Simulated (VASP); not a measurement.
A run of VASP 6.6.1 is set up as follows.

File INCAR:

```
PREC = Accurate ; ENCUT = 600
EDIFF = 1E-6 ; ISMEAR = 0
SIGMA = 0.1 ; LREAL = False
LASPH = True ; NELM = 100
ALGO = Normal ; ISIF = 3
LWAVE = False ; LCHARG = False
GGA = PE ; IBRION = 2
NSW = 100 ; EDIFFG = -0.01
```

Contents of KPOINTS:

```
regular mesh
0
Gamma
  6 6 6
```

The input POSCAR:

```
Mg7Se
1.0
    0.0000000000      4.4739238397      4.4739238397
    4.4739238397      0.0000000000      4.4739238397
    4.4739238397      4.4739238397      0.0000000000
Mg Se
7 1
Direct
    0.0000000000      0.0000000000      0.5000000000
    0.5000000000      0.0000000000      0.5000000000
    0.0000000000      0.5000000000      0.5000000000
    0.5000000000      0.5000000000      0.0000000000
    0.0000000000      0.5000000000      0.0000000000
    0.5000000000      0.0000000000      0.0000000000
    0.5000000000      0.5000000000      0.5000000000
    0.0000000000      0.0000000000      0.0000000000
```

Potentials or basis: VASP PAW PBE potentials, release 64 (Mg, Se).

The run is started by

```sh
$ cat potpaw_PBE.64/Mg/POTCAR potpaw_PBE.64/Se/POTCAR > POTCAR
$ mpirun -np 1 vasp_std > vasp.out
```

Task: Predict the relaxed volume.

Result: 22.28 Å³/atom.

Task: Estimate the band gap on the k mesh.

Result: Zero (bands 10 and 11 overlap by 1.39 eV).

Task: Predict the relaxed cell.

Result: a = 6.317 Å, b = 6.317 Å, c = 6.317 Å, α = 60.00°, β = 60.00°, γ = 60.00°.

Task: What does it give for the space group after relaxing (to 0.1 Å)?

Result: Fm-3m (No. 225).

The path:
```
step  energy change (eV)  largest force (eV/Å)  pressure (GPa)  volume (Å³)
   1              0.0000                0.0000           -0.24       179.10
   2             -0.0008                0.0000           -0.05       178.24
```

The PBE cell relaxation behind this (8 atoms in its input) took 2.8 min on one MPI rank of Intel Xeon Platinum 8259CL (Skylake/Cascade Lake). The host was shared with other jobs.
